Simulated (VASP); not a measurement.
# SiO2 (P1) in VASP: notebook

SiO2 is run at these levels: LDA; tasks: single point.

All numbers are computed with VASP 6.6.1; they aren't measurements. Logs are shortened: lines on timing, memory, paths and dates and some standing lists are left out, and cuts for length are marked.

**1. The cell of the first run**

The typed cell holds 6 atoms: a = 5.074 Å, b = 4.994 Å, c = 5.042 Å, α = 122.96°, β = 123.41°, γ = 83.94°.

**2. Single point, LDA**

The input, INCAR:

```
PREC = Accurate ; ENCUT = 520
EDIFF = 1E-7 ; ISMEAR = 0
SIGMA = 0.02 ; LREAL = F
LASPH = T ; NELM = 100
ALGO = Normal ; ISIF = 2
LWAVE = F ; LCHARG = F
GGA = CA ; NBANDS = 25
```

The input, KPOINTS:

```
Automatic mesh
0
Gamma
  6 6 6
```

The input, POSCAR:

```
SiO2
1.0
   -2.3885848797      2.4146137571      3.7697606263
    2.3704856368     -2.3478870885      3.7159729780
    2.4211115729      2.3804137817     -3.7274496093
Si O
2 4
Direct
   -0.0307515946     -0.0022305666     -0.0007496808
    0.7266070421      0.2897720004      0.5390523173
    0.9500067252      0.6383290985      0.8484468233
    0.3664321211      0.2330867362      0.3625046623
    0.7375185214      0.1218099156      0.1393711296
    0.8822663358      0.0196771364      0.6449320950
```

Potentials or basis: VASP PAW LDA potentials, release 64 (Si, O).

Launch:

```sh
$ cat potpaw_LDA.64/Si/POTCAR potpaw_LDA.64/O/POTCAR > POTCAR
$ mpirun -np 1 vasp_std > vasp.out
```

OUTCAR:

```text
PREC = Accurate
   ENCUT = 520
   EDIFF = 1E-7
   ISMEAR = 0
   LREAL = F
   LASPH = T
   NELM = 100
   ISIF = 2
   GGA = CA

 ion  position               nearest neighbor table
   1  0.969  0.998  0.999-   3 1.51   5 1.60   6 1.65   4 1.70   2 2.87   2 3.03   2 3.11
   2  0.727  0.290  0.539-   4 1.50   3 1.50   6 1.68   5 1.74   1 2.87   1 3.03   1 3.11
   3  0.950  0.638  0.848-   2 1.50   1 1.51
   4  0.366  0.233  0.363-   2 1.50   1 1.70
   5  0.738  0.122  0.139-   1 1.60   2 1.74
   6  0.882  0.020  0.645-   1 1.65   2 1.68

  LATTYP: Found a triclinic cell.
 ALAT       =     5.0741297286
 B/A-ratio  =     1.3269236942
 C/A-ratio  =     0.9936731632
 COS(alpha) =     0.0113706310
 COS(beta)  =     0.5506136748
 COS(gamma) =     0.6752660959

  Lattice vectors:

 A1 = (  -2.3885848797,   2.4146137571,   3.7697606263)
 A2 = (  -4.7590705165,   4.7625008456,   0.0537876483)
 A3 = (  -2.4211115729,  -2.3804137817,   3.7274496093)

Analysis of symmetry for initial positions (statically):
=====================================================================
 Subroutine PRICEL returns:
 Original cell was already a primitive cell.

 Routine SETGRP: Setting up the symmetry group for a
 triclinic supercell.

 Subroutine GETGRP returns: Found  1 space group operations
 (whereof  1 operations were pure point group operations)
 out of a pool of  2 trial point group operations.

The static configuration has the point symmetry C_1 .

Analysis of symmetry for dynamics (positions and initial velocities):
=====================================================================
 Subroutine PRICEL returns:
 Original cell was already a primitive cell.

 Routine SETGRP: Setting up the symmetry group for a
 triclinic supercell.

 Subroutine GETGRP returns: Found  1 space group operations
 (whereof  1 operations were pure point group operations)
 out of a pool of  2 trial point group operations.

The dynamic configuration has the point symmetry C_1 .

 Subroutine INISYM returns: Found  1 space group operations
 (whereof  1 operations are pure point group operations),
 and found     1 'primitive' translations

----------------------------------------------------------------------------------------

                                     Primitive cell

  volume of cell :      85.9843

  direct lattice vectors                    reciprocal lattice vectors
    -2.388584880  2.414613757  3.769760626    -0.001092322  0.207394354  0.131736119
     2.370485637 -2.347887088  3.715972978     0.209037566 -0.002601421  0.134116048
     2.421111573  2.380413782 -3.727449609     0.207289229  0.207155117 -0.001345358

  length of vectors
     5.074129729  4.994019534  5.042026538     0.245699036  0.248375896  0.293059511

  position of ions in fractional coordinates (direct lattice)
     0.969248405  0.997769433  0.999250319
     0.726607042  0.289772000  0.539052317
     0.950006725  0.638329099  0.848446823
     0.366432121  0.233086736  0.362504662
     0.737518521  0.121809916  0.139371130
     0.882266336  0.019677136  0.644932095

  ion indices of the primitive-cell ions
   primitive index   ion index
                 1           1
                 2           2
                 3           3
                 4           4
                 5           5
                 6           6

----------------------------------------------------------------------------------------

 KPOINTS: Automatic mesh

Automatic generation of k-mesh.
 Grid dimensions read from file:
 generate k-points for:    6    6    6

 Generating k-lattice:

  Cartesian coordinates                     Fractional coordinates (reciprocal lattice)
    -0.000182054  0.034565726  0.021956020     0.166666667 -0.000000000  0.000000000
     0.034839594 -0.000433570  0.022352675     0.000000000  0.166666667  0.000000000
     0.034548205  0.034525853 -0.000224226     0.000000000  0.000000000  0.166666667

  Length of vectors
     0.040949839  0.041395983  0.048843252

  Shift w.r.t. Gamma in fractional coordinates (k-lattice)
     0.000000000  0.000000000  0.000000000

 Subroutine IBZKPT returns following result:
 ===========================================

 Found    112 irreducible k-points:

 Following reciprocal coordinates:
            Coordinates               Weight
  0.000000  0.000000  0.000000      1.000000
  0.166667  0.000000  0.000000      2.000000
  0.333333  0.000000 -0.000000      2.000000
  0.500000 -0.000000  0.000000      1.000000
  0.000000  0.166667  0.000000      2.000000
  0.166667  0.166667  0.000000      2.000000
[... 16 lines left out ...]
  0.333333 -0.000000  0.166667      2.000000
  0.500000 -0.000000  0.166667      2.000000
 [... further k-points ...]
   k-points           NKPTS =    112   k-points in BZ     NKDIM =    112   number of bands    NBANDS=     25
   number of dos      NEDOS =    301   number of ions     NIONS =      6
   total plane-waves  NPLWV =  64000
   dimension x,y,z NGX =    40 NGY =   40 NGZ =   40
   dimension x,y,z NGXF=    80 NGYF=   80 NGZF=   80
   ions per type =               2   4
   NGX,Y,Z   is equivalent  to a cutoff of  13.11, 13.32, 13.19 a.u.
   NGXF,Y,Z  is equivalent  to a cutoff of  26.21, 26.63, 26.38 a.u.
 SYSTEM =  unknown system
   PREC   = accura    normal or accurate (medium, high low for compatibility)
   ISTART =      0    job   : 0-new  1-cont  2-samecut
   ICHARG =      2    charge: 1-file 2-atom 10-const
   ISPIN  =      1    spin polarized calculation?
   LNONCOLLINEAR =      F non collinear calculations
   LSORBIT =      F    spin-orbit coupling
   LASPH  =      T    aspherical Exc in radial PAW
   ENCUT  =  520.0 eV  38.22 Ry    6.18 a.u.   9.43  9.29  9.37*2*pi/ulx,y,z
   NELM   =    100;   NELMIN=  2; NELMDL= -5     # of ELM steps
   EDIFF  = 0.1E-06   stopping-criterion for ELM
   LREAL  =      F    real-space projection
   EDIFFG = 0.1E-05   stopping-criterion for IOM
   NSW    =      0    number of steps for IOM
   IBRION =     -1    ionic relax: 0-MD 1-quasi-New 2-CG
   NFREE  =      0    steps in history (QN), initial steepest desc. (CG)
   ISIF   =      2    stress and relaxation
   ISYM   =      2    0-nonsym 1-usesym 2-fastsym
   POTIM  = 0.5000    time-step for ionic-motion
   TEBEG  =    0.0;   TEEND  =   0.0 temperature during run
   PSTRESS=    0.0 pullay stress
   NELECT =      32.0000    total number of electrons
   NUPDOWN=      -1.0000    fix difference up-down
   EMIN   =  10.00;   EMAX   =-10.00  energy-range for DOS
   EFERMI =   0.00;   METHOD = LEGACY
   ISMEAR =     0;   SIGMA  =   0.02  broadening in eV -4-tet -1-fermi 0-gaus
   EFERMI_NEDOS =   21; number of points for ismear=-14 and -15
   IALGO  =     38    algorithm
   IMIX   =      4    mixing-type and parameters
     AMIX     =   0.40;   BMIX     =  1.00
     AMIX_MAG =   1.60;   BMIX_MAG =  1.00
  volume/ion in A,a.u.               =      14.33        96.71
  Fermi-wavevector in a.u.,A,eV,Ry     =   1.177566  2.225277 18.866669  1.386661
  Thomas-Fermi vector in A             =   2.313910
   LORBIT       =      0    0 simple, 1 ext, 2 COOP (PROOUT), +10 PAW based schemes
   GGA     = CA    functional components
   LHFCALC =     F    Hartree Fock is set to
   AEXX    =    0.0000 exact exchange contribution
   IVDW    =     0    specifies the selected vdW correction
   LEPSILON=     F    determine dielectric tensor
   LRPA    =     F    only Hartree local field effects (RPA)
 non-spin polarized calculation
 Gauss-broadening in eV      SIGMA  =   0.02
  energy-cutoff  :      520.00
  volume of cell :       85.98
 maximum number of plane-waves:      2337
 NGX is ok and might be reduce to    40
   NGX = 19   NGY = 19   NGZ = 19

 number of electron      32.0000002 magnetization

 Free energy of the ion-electron system (eV)
  ---------------------------------------------------
  ext. energy  EPLUGINS =         0.00000000
  ---------------------------------------------------
  free energy    TOTEN  =       -50.66256541 eV

  energy without entropy =      -50.66256541  energy(sigma->0) =      -50.66256541

 E-fermi :  -0.1018     XC(G=0):  -8.9703

 val. band max:       -0.2170217304   @ k =   0.0000   0.0000   0.0000
 cond. band min:       5.2085073354   @ k =   0.0000   0.0000   0.0000
 fundamental gap:      5.4255290658
 Fermi energy:        -0.1018286340

 k-point     1 :       0.0000    0.0000    0.0000
  band No.  band energies     occupation
      1     -19.9042      2.00000
      2     -17.9064      2.00000
      3     -16.9116      2.00000
      4     -16.4597      2.00000
      5      -9.7428      2.00000
      6      -6.2961      2.00000
[... 17 lines left out ...]
     24      12.5972      0.00000
     25      13.1621      0.00000

 k-point     2 :       0.1667    0.0000    0.0000
  band No.  band energies     occupation
      1     -19.8469      2.00000
      2     -17.9330      2.00000
      3     -17.0055      2.00000
      4     -16.4681      2.00000
      5      -9.5398      2.00000
      6      -6.3346      2.00000
[... 17 lines left out ...]
     24      12.5938      0.00000
     25      13.0549      0.00000

 k-point     3 :       0.3333    0.0000   -0.0000
  band No.  band energies     occupation
      1     -19.7176      2.00000
      2     -18.0064      2.00000
      3     -17.1822      2.00000
      4     -16.4843      2.00000
      5      -9.0857      2.00000
      6      -6.4753      2.00000
[... 17 lines left out ...]
     24      12.5762      0.00000
     25      13.2102      0.00000

 k-point     4 :       0.5000   -0.0000    0.0000
  band No.  band energies     occupation
      1     -19.6431      2.00000
      2     -18.0582      2.00000
      3     -17.2629      2.00000
      4     -16.4922      2.00000
      5      -8.8185      2.00000
      6      -6.5915      2.00000
[... 17 lines left out ...]
     24      12.7122      0.00000
     25      13.2502      0.00000
[... 477 lines left out ...]
 k-point    22 :       0.1667    0.0000    0.1667
  band No.  band energies     occupation
      1     -19.6987      2.00000
      2     -18.0676      2.00000
      3     -17.0911      2.00000
      4     -16.5417      2.00000
      5      -9.0544      2.00000
      6      -6.6467      2.00000
[... 17 lines left out ...]
     24      11.8809      0.00000
     25      12.9584      0.00000

 k-point    23 :       0.3333   -0.0000    0.1667
  band No.  band energies     occupation
      1     -19.6090      2.00000
      2     -18.1044      2.00000
      3     -17.2223      2.00000
      4     -16.5505      2.00000
      5      -8.6977      2.00000
      6      -6.7706      2.00000
[... 17 lines left out ...]
     24      12.3486      0.00000
     25      13.4870      0.00000

 k-point    24 :       0.5000   -0.0000    0.1667
  band No.  band energies     occupation
      1     -19.6621      2.00000
      2     -18.0046      2.00000
      3     -17.2364      2.00000
      4     -16.5597      2.00000
      5      -8.8682      2.00000
      6      -6.5584      2.00000
[... 17 lines left out ...]
     24      12.7683      0.00000
     25      13.2177      0.00000

 [... further k-points ...]
[... 5 lines left out ...]
  --------------------------------------------------------------------------------------
  -------------------------------------------------------------------------------------
  Total        4.3664048      1.5211305      3.0930377     -2.3024620      2.6826601      6.6266500
  in kB       81.3608730     28.3437998     57.6337412    -42.9026459     49.9870207    123.4768771
  external PRESSURE =      55.7794713 kB  Pullay stress =       0.0000000 kB

 VOLUME and BASIS-vectors are now :
 -----------------------------------------------------------------------------
  energy-cutoff  :      520.00
  volume of cell :       85.98
      direct lattice vectors                 reciprocal lattice vectors
    -2.388584880  2.414613757  3.769760626    -0.001092322  0.207394354  0.131736119
     2.370485637 -2.347887088  3.715972978     0.209037566 -0.002601421  0.134116048
     2.421111573  2.380413782 -3.727449609     0.207289229  0.207155117 -0.001345358

 POSITION                                       TOTAL-FORCE (eV/Angst)
 -----------------------------------------------------------------------------------
      2.46936      2.37634      3.63686         3.905925     -0.737772      4.330804
      0.25644      2.35729      1.80663        -7.929700      1.952164     -0.145776
      1.29816      2.81483      2.79077        -0.360293      2.683311     -0.066754
      0.55494      1.20044      0.89629         1.041749     -4.016543     -3.641757
     -1.13544      1.82659      2.71341         1.525394      0.519771     -0.174623
     -0.49927      3.61934      0.99510         1.816925     -0.400931     -0.301895
 -----------------------------------------------------------------------------------
    total drift:                                0.000654     -0.000050     -0.000219

  FREE ENERGIE OF THE ION-ELECTRON SYSTEM (eV)
  ---------------------------------------------------
  free  energy   TOTEN  =       -50.6625654147 eV

  energy  without entropy=      -50.6625654147  energy(sigma->0) =      -50.66256541
```

It took 2.2 min on 1 thread of Intel Xeon 6975P-C (Granite Rapids), shared host; peak memory 0.31 GiB.

Results:

```yaml
Free_energy: -50.6626 eV
Pressure: 5.6 GPa
Largest_force: 8.168 eV/Å
Band_gap_on_the_k_mesh: 5.43 eV
```

Forces in eV/Å, atoms in the order of the input:
```
Si   3.906 -0.738  4.331
Si  -7.930  1.952 -0.146
O   -0.360  2.683 -0.067
O    1.042 -4.017 -3.642
O    1.525  0.520 -0.175
O    1.817 -0.401 -0.302
```

Caveat: the cell stands under pressure; forces of over 1 eV/Å act on the atoms, so gaps and moduli don't describe the material at rest.

(Part 1 of 2 ends here.)
